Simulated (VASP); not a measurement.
## C: single point with PBEsol+D3(BJ)

C:

```
C
1.0
    -1.22895   -2.12860    0.00000
     1.22895   -2.12860    0.00000
     0.00000   -1.41907   20.41937
C
12
Direct
  0.69532 0.69532 0.91403
  0.25088 0.25088 0.24737
  0.47310 0.47310 0.58070
  0.74914 0.74914 0.75257
  0.30470 0.30470 0.08590
  0.52692 0.52692 0.41923
  0.97138 0.97138 0.08587
  0.19360 0.19360 0.41921
  0.41582 0.41582 0.75254
  0.80642 0.80642 0.58073
  0.02865 0.02865 0.91406
  0.58420 0.58420 0.24739
```

This cell differs from its parent crystal: the part above a cut slid along it.

```json
{"Program": "VASP 6.6.1", "Task": "single point", "Functional": "PBEsol", "Dispersion": "D3(BJ)", "Potentials or basis": "VASP PAW PBE potentials, release 64 (C)", "Cutoff": "520 eV", "k mesh": "15 × 15 × 2", "Occupations": "gaussian, width 0.03 eV", "Spin": "no spin polarisation"}
```

```json
{"Pressure": "0.7 GPa", "Largest force": "0.036 eV/Å", "Band gap on the k mesh": "zero (filled and empty bands touch)", "Dispersion energy per atom": "-0.109 eV"}
```

Forces on the atoms (eV/Å):
```
C    0.000  0.000  0.017
C    0.000  0.000 -0.003
C    0.000  0.000  0.002
C    0.000  0.000  0.003
C    0.000  0.000 -0.017
C    0.000  0.000 -0.002
C    0.000  0.000 -0.036
C    0.000  0.000  0.000
C    0.000  0.000 -0.004
C    0.000  0.000  0.000
C    0.000  0.000  0.036
C    0.000  0.000  0.004
```

Stress tensor (GPa, compression positive):
```
 1.20  0.00  0.00
 0.00  1.20  0.00
 0.00  0.00 -0.43
```

Levels at points of the mesh, in eV from the Fermi level:
| k point | band 20 | band 21 | band 22 | band 23 | band 24 | band 25 | band 26 | band 27 | band 28 | band 29 |
| --- | --- | --- | --- | --- | --- | --- | --- | --- | --- | --- |
| (0.00, 0.00, 0.00) | -2.96 | -2.96 | -2.96 | -2.95 | -2.95 | 3.91 | 5.14 | 5.14 | 8.04 | 8.04 |
| (0.00, 0.00, 0.50) | -2.96 | -2.95 | -2.95 | -2.95 | -2.95 | 4.24 | 4.24 | 6.19 | 6.78 | 8.36 |

Run time: 27 min on 1 thread of AMD EPYC 7R13, with other jobs on the host, peak memory 0.59 GiB.

Caveat: the cell differs from its parent crystal (the part above a cut slid along it); the PAW data sets were made with another functional, which shifts forces and pressure a little.
